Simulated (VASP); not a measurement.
# TiO (P-6m2) in VASP: single point with PBEsol

Aim: the single point of TiO with PBEsol.

Program: VASP 6.6.1. These are calculated values, not measurements. Logs are shortened: lines on timing, memory, paths and dates and some standing lists are left out, and cuts for length are marked.

### Step 1. The cell of the first run

Symmetry: P-6m2, No. 187, hexagonal system. Conventional cell: a = 3.031 Å, b = 3.031 Å, c = 3.238 Å, α = 90.00°, β = 90.00°, γ = 120.00°. Within 3.1 Å of Ti (site symmetry -6m2) lie 6 O at 2.38 Å and 6 Ti at 3.03 Å. O (site symmetry -6m2) has 6 Ti at 2.38 Å and 6 O at 3.03 Å within 3.1 Å.

### Step 2. Single point, PBEsol

Input file INCAR:

```
SYSTEM = TiO
  ALGO = Normal
  EDIFF = 1E-6
  ENCUT = 520
  GGA = PS
  ISIF = 2
  ISMEAR = 0
  LASPH = .TRUE.
  LCHARG = .FALSE.
  LREAL = .FALSE.
  LWAVE = .FALSE.
  NBANDS = 16
  NELM = 80
  PREC = Accurate
  SIGMA = 0.05
```

Input file KPOINTS:

```
k-points
0
G
  18 18 12
  0 0 0
```

Input file POSCAR:

```
TiO
1.0
    3.0310000000      0.0000000000      0.0000000000
   -1.5155000000      2.6249230000      0.0000000000
    0.0000000000      0.0000000000      3.2377000000
Ti O
1 1
Direct
    0.6666666700      0.3333333300      0.0000000000
    0.0000000000      0.0000000000      0.5000000000
```

Potentials or basis: VASP PAW PBE potentials, release 64 (Ti_sv, O).

Launch:

```console
cat potpaw_PBE.64/Ti_sv/POTCAR potpaw_PBE.64/O/POTCAR > POTCAR
mpirun -np 1 vasp_std > vasp.out
```

OUTCAR:

```text
SYSTEM = TiO
   EDIFF = 1E-6
   ENCUT = 520
   GGA = PS
   ISIF = 2
   ISMEAR = 0
   LASPH = .TRUE.
   LREAL = .FALSE.
   NELM = 80
   PREC = Accurate

 ion  position               nearest neighbor table
   1  0.667  0.333  0.000-   2 2.38   2 2.38   2 2.38   2 2.38   2 2.38   2 2.38
   2  0.000  0.000  0.500-   1 2.38   1 2.38   1 2.38   1 2.38   1 2.38   1 2.38

  LATTYP: Found a hexagonal cell.
 ALAT       =     3.0310000000
 C/A-ratio  =     1.0681953151

  Lattice vectors:

 A1 = (   3.0310000000,   0.0000000000,   0.0000000000)
 A2 = (  -1.5155000000,   2.6249230000,   0.0000000000)
 A3 = (   0.0000000000,   0.0000000000,   3.2377000000)

Analysis of symmetry for initial positions (statically):
=====================================================================
 Subroutine PRICEL returns:
 Original cell was already a primitive cell.

 Routine SETGRP: Setting up the symmetry group for a
 hexagonal supercell.

 Subroutine GETGRP returns: Found 12 space group operations
 (whereof 12 operations were pure point group operations)
 out of a pool of 24 trial point group operations.

The static configuration has the point symmetry D_3h.

Analysis of symmetry for dynamics (positions and initial velocities):
=====================================================================
 Subroutine PRICEL returns:
 Original cell was already a primitive cell.

 Routine SETGRP: Setting up the symmetry group for a
 hexagonal supercell.

 Subroutine GETGRP returns: Found 12 space group operations
 (whereof 12 operations were pure point group operations)
 out of a pool of 24 trial point group operations.

The dynamic configuration has the point symmetry D_3h.

 Subroutine INISYM returns: Found 12 space group operations
 (whereof 12 operations are pure point group operations),
 and found     1 'primitive' translations

----------------------------------------------------------------------------------------

                                     Primitive cell

  volume of cell :      25.7596

  direct lattice vectors                    reciprocal lattice vectors
     3.031000000  0.000000000  0.000000000     0.329924117  0.190481778  0.000000000
    -1.515500000  2.624923000  0.000000000     0.000000000  0.380963556  0.000000000
     0.000000000  0.000000000  3.237700000     0.000000000  0.000000000  0.308861229

  length of vectors
     3.031000000  3.031000001  3.237700000     0.380963556  0.380963556  0.308861229

  position of ions in fractional coordinates (direct lattice)
     0.666666670  0.333333330  0.000000000
     0.000000000  0.000000000  0.500000000

  ion indices of the primitive-cell ions
   primitive index   ion index
                 1           1
                 2           2

----------------------------------------------------------------------------------------

 KPOINTS: k-points

Automatic generation of k-mesh.
 Grid dimensions read from file:
 generate k-points for:   18   18   12

 Generating k-lattice:

  Cartesian coordinates                     Fractional coordinates (reciprocal lattice)
     0.018329118  0.010582321  0.000000000     0.055555556  0.000000000  0.000000000
     0.000000000  0.021164642  0.000000000     0.000000000  0.055555556  0.000000000
     0.000000000  0.000000000  0.025738436     0.000000000  0.000000000  0.083333333

  Length of vectors
     0.021164642  0.021164642  0.025738436

  Shift w.r.t. Gamma in fractional coordinates (k-lattice)
     0.000000000  0.000000000  0.000000000

 Subroutine IBZKPT returns following result:
 ===========================================

 Found    259 irreducible k-points:

 Following reciprocal coordinates:
            Coordinates               Weight
  0.000000  0.000000  0.000000      1.000000
  0.055556  0.000000  0.000000      6.000000
  0.111111  0.000000  0.000000      6.000000
  0.166667  0.000000  0.000000      6.000000
  0.222222  0.000000  0.000000      6.000000
  0.277778  0.000000  0.000000      6.000000
[... 16 lines left out ...]
  0.333333  0.111111  0.000000     12.000000
  0.388889  0.111111  0.000000     12.000000
 [... further k-points ...]
   k-points           NKPTS =    259   k-points in BZ     NKDIM =    259   number of bands    NBANDS=     16
   number of dos      NEDOS =    301   number of ions     NIONS =      2
   total plane-waves  NPLWV =  13824
   dimension x,y,z NGX =    24 NGY =   24 NGZ =   24
   dimension x,y,z NGXF=    48 NGYF=   48 NGZF=   48
   ions per type =               1   1
   NGX,Y,Z   is equivalent  to a cutoff of  13.16, 13.16, 12.32 a.u.
   NGXF,Y,Z  is equivalent  to a cutoff of  26.33, 26.33, 24.65 a.u.
 SYSTEM =  TiO
   PREC   = accura    normal or accurate (medium, high low for compatibility)
   ISTART =      0    job   : 0-new  1-cont  2-samecut
   ICHARG =      2    charge: 1-file 2-atom 10-const
   ISPIN  =      1    spin polarized calculation?
   LNONCOLLINEAR =      F non collinear calculations
   LSORBIT =      F    spin-orbit coupling
   LASPH  =      T    aspherical Exc in radial PAW
   ENCUT  =  520.0 eV  38.22 Ry    6.18 a.u.   5.64  5.64  6.02*2*pi/ulx,y,z
   NELM   =     80;   NELMIN=  2; NELMDL= -5     # of ELM steps
   EDIFF  = 0.1E-05   stopping-criterion for ELM
   LREAL  =      F    real-space projection
   EDIFFG = 0.1E-04   stopping-criterion for IOM
   NSW    =      0    number of steps for IOM
   IBRION =     -1    ionic relax: 0-MD 1-quasi-New 2-CG
   NFREE  =      0    steps in history (QN), initial steepest desc. (CG)
   ISIF   =      2    stress and relaxation
   ISYM   =      2    0-nonsym 1-usesym 2-fastsym
   POTIM  = 0.5000    time-step for ionic-motion
   TEBEG  =    0.0;   TEEND  =   0.0 temperature during run
   PSTRESS=    0.0 pullay stress
   NELECT =      18.0000    total number of electrons
   NUPDOWN=      -1.0000    fix difference up-down
   EMIN   =  10.00;   EMAX   =-10.00  energy-range for DOS
   EFERMI =   0.00;   METHOD = LEGACY
   ISMEAR =     0;   SIGMA  =   0.05  broadening in eV -4-tet -1-fermi 0-gaus
   EFERMI_NEDOS =   21; number of points for ismear=-14 and -15
   IALGO  =     38    algorithm
   IMIX   =      4    mixing-type and parameters
     AMIX     =   0.40;   BMIX     =  1.00
     AMIX_MAG =   1.60;   BMIX_MAG =  1.00
  volume/ion in A,a.u.               =      12.88        86.92
  Fermi-wavevector in a.u.,A,eV,Ry     =   1.452734  2.745268 28.714208  2.110435
  Thomas-Fermi vector in A             =   2.570081
   LORBIT       =      0    0 simple, 1 ext, 2 COOP (PROOUT), +10 PAW based schemes
   GGA     = PS    functional components
   LHFCALC =     F    Hartree Fock is set to
   AEXX    =    0.0000 exact exchange contribution
   IVDW    =     0    specifies the selected vdW correction
   LEPSILON=     F    determine dielectric tensor
   LRPA    =     F    only Hartree local field effects (RPA)
 non-spin polarized calculation
 Gauss-broadening in eV      SIGMA  =   0.05
  energy-cutoff  :      520.00
  volume of cell :       25.76
 maximum number of plane-waves:       721
 NGX is ok and might be reduce to    24
   NGX = 11   NGY = 11   NGZ = 13

 number of electron      18.0000004 magnetization

 Free energy of the ion-electron system (eV)
  ---------------------------------------------------
  ext. energy  EPLUGINS =         0.00000000
  ---------------------------------------------------
  free energy    TOTEN  =       -17.55229772 eV

  energy without entropy =      -17.55226034  energy(sigma->0) =      -17.55227903

 E-fermi :   7.4809     XC(G=0): -11.5492

 val. band max:        7.4044341925   @ k =   0.3333   0.3333   0.0000
 cond. band min:       7.4996715354   @ k =   0.0000   0.0000   0.5000
 fundamental gap:      0.0952373430
 Fermi energy:         7.4808783309

 k-point     1 :       0.0000    0.0000    0.0000
  band No.  band energies     occupation
      1     -50.3507      2.00000
      2     -26.7515      2.00000
      3     -26.4172      2.00000
      4     -26.4172      2.00000
      5     -12.1333      2.00000
      6       2.9817      2.00000
[... 8 lines left out ...]
     15      19.7253      0.00000
     16      21.4299      0.00000

 k-point     2 :       0.0556    0.0000    0.0000
  band No.  band energies     occupation
      1     -50.3492      2.00000
      2     -26.7499      2.00000
      3     -26.4283      2.00000
      4     -26.4197      2.00000
      5     -12.1113      2.00000
      6       2.9615      2.00000
[... 8 lines left out ...]
     15      19.7260      0.00000
     16      21.3979      0.00000

 k-point     3 :       0.1111    0.0000    0.0000
  band No.  band energies     occupation
      1     -50.3449      2.00000
      2     -26.7456      2.00000
      3     -26.4603      2.00000
      4     -26.4267      2.00000
      5     -12.0479      2.00000
      6       2.9049      2.00000
[... 8 lines left out ...]
     15      19.7129      0.00000
     16      21.3193      0.00000

 k-point     4 :       0.1667    0.0000    0.0000
  band No.  band energies     occupation
      1     -50.3383      2.00000
      2     -26.7390      2.00000
      3     -26.5092      2.00000
      4     -26.4376      2.00000
      5     -11.9501      2.00000
      6       2.5981      2.00000
[... 8 lines left out ...]
     15      19.6224      0.00000
     16      21.2365      0.00000

 k-point     5 :       0.2222    0.0000    0.0000
  band No.  band energies     occupation
      1     -50.3302      2.00000
      2     -26.7309      2.00000
      3     -26.5685      2.00000
      4     -26.4509      2.00000
      5     -11.8282      2.00000
      6       2.0896      2.00000
[... 8 lines left out ...]
     15      19.2896      0.00000
     16      20.7229      0.00000

 k-point     6 :       0.2778    0.0000    0.0000
  band No.  band energies     occupation
      1     -50.3216      2.00000
      2     -26.7222      2.00000
      3     -26.6311      2.00000
      4     -26.4651      2.00000
      5     -11.6959      2.00000
      6       1.6164      2.00000
[... 8 lines left out ...]
     15      18.6100      0.00000
     16      20.5268      0.00000

 k-point     7 :       0.3333    0.0000    0.0000
  band No.  band energies     occupation
      1     -50.3134      2.00000
      2     -26.7141      2.00000
      3     -26.6893      2.00000
      4     -26.4783      2.00000
      5     -11.5691      2.00000
      6       1.2145      2.00000
[... 8 lines left out ...]
     15      17.7475      0.00000
     16      20.4957      0.00000

 k-point     8 :       0.3889    0.0000    0.0000
  band No.  band energies     occupation
      1     -50.3067      2.00000
      2     -26.7365      2.00000
      3     -26.7075      2.00000
      4     -26.4891      2.00000
      5     -11.4639      2.00000
      6       0.9094      2.00000
[... 8 lines left out ...]
     15      16.8765      0.00000
     16      20.5123      0.00000

 k-point     9 :       0.4444    0.0000    0.0000
  band No.  band energies     occupation
      1     -50.3024      2.00000
      2     -26.7670      2.00000
      3     -26.7031      2.00000
      4     -26.4961      2.00000
      5     -11.3941      2.00000
      6       0.7190      2.00000
[... 8 lines left out ...]
     15      16.1772      0.00000
     16      20.5331      0.00000
[... 172 lines left out ...]
 k-point    19 :       0.1111    0.1111    0.0000
  band No.  band energies     occupation
      1     -50.3347      2.00000
      2     -26.7353      2.00000
      3     -26.5321      2.00000
      4     -26.4475      2.00000
      5     -11.8954      2.00000
      6       2.3944      2.00000
[... 8 lines left out ...]
     15      19.5564      0.00000
     16      20.9479      0.00000

 k-point    20 :       0.1667    0.1111    0.0000
  band No.  band energies     occupation
      1     -50.3270      2.00000
      2     -26.7277      2.00000
      3     -26.5835      2.00000
      4     -26.4643      2.00000
      5     -11.7803      2.00000
      6       1.9783      2.00000
[... 8 lines left out ...]
     15      19.2308      0.00000
     16      20.5027      0.00000

 k-point    21 :       0.2222    0.1111    0.0000
  band No.  band energies     occupation
      1     -50.3189      2.00000
      2     -26.7196      2.00000
      3     -26.6375      2.00000
      4     -26.4824      2.00000
      5     -11.6555      2.00000
      6       1.5859      2.00000
[... 8 lines left out ...]
     15      18.6183      0.00000
     16      20.2412      0.00000

 k-point    22 :       0.2778    0.1111    0.0000
  band No.  band energies     occupation
      1     -50.3112      2.00000
      2     -26.7120      2.00000
      3     -26.6876      2.00000
      4     -26.4994      2.00000
      5     -11.5362      2.00000
      6       1.2502      2.00000
[... 8 lines left out ...]
     15      17.8221      0.00000
     16      20.0798      0.00000

 k-point    23 :       0.3333    0.1111    0.0000
  band No.  band energies     occupation
      1     -50.3050      2.00000
      2     -26.7283      2.00000
      3     -26.7057      2.00000
      4     -26.5133      2.00000
      5     -11.4374      2.00000
      6       0.9944      2.00000
[... 8 lines left out ...]
     15      16.9863      0.00000
     16      19.9546      0.00000

 k-point    24 :       0.3889    0.1111    0.0000
  band No.  band energies     occupation
      1     -50.3009      2.00000
      2     -26.7546      2.00000
      3     -26.7017      2.00000
      4     -26.5224      2.00000
      5     -11.3720      2.00000
      6       0.8345      2.00000
[... 8 lines left out ...]
     15      16.2826      0.00000
     16      19.8651      0.00000

 [... further k-points ...]
[... 5 lines left out ...]
  --------------------------------------------------------------------------------------
  -------------------------------------------------------------------------------------
  Total       -5.4022837     -5.4022837     -8.6229712      0.0000000      0.0000000     -0.0000000
  in kB     -336.0074158   -336.0074160   -536.3254513      0.0000000      0.0000000     -0.0000000
  external PRESSURE =    -402.7800944 kB  Pullay stress =       0.0000000 kB

 VOLUME and BASIS-vectors are now :
 -----------------------------------------------------------------------------
  energy-cutoff  :      520.00
  volume of cell :       25.76
      direct lattice vectors                 reciprocal lattice vectors
     3.031000000  0.000000000  0.000000000     0.329924117  0.190481778  0.000000000
    -1.515500000  2.624923000  0.000000000     0.000000000  0.380963556  0.000000000
     0.000000000  0.000000000  3.237700000     0.000000000  0.000000000  0.308861229

 POSITION                                       TOTAL-FORCE (eV/Angst)
 -----------------------------------------------------------------------------------
      1.51550      0.87497      0.00000         0.000000     -0.000000      0.000000
      0.00000      0.00000      1.61885        -0.000000      0.000000      0.000000
 -----------------------------------------------------------------------------------
    total drift:                               -0.000026      0.000015      0.000000

  FREE ENERGIE OF THE ION-ELECTRON SYSTEM (eV)
  ---------------------------------------------------
  free  energy   TOTEN  =       -17.5522977174 eV

  energy  without entropy=      -17.5522603377  energy(sigma->0) =      -17.55227903
```

It took 86 s on 1 thread of AMD EPYC 7R13 (Zen 3), shared host; peak memory 0.19 GiB.

What came out:

| Quantity | Value |
| --- | --- |
| Free energy | -17.5523 eV |
| Pressure | -40.3 GPa |

Stress tensor (GPa, compression positive):
```
-33.60   0.00   0.00
  0.00 -33.60   0.00
  0.00   0.00 -53.63
```

Caveat: the PAW data sets were made with another functional, which shifts forces and pressure a little; semilocal functionals often make such compounds metallic where correlation or magnetic order opens a gap, which also shifts bond lengths.
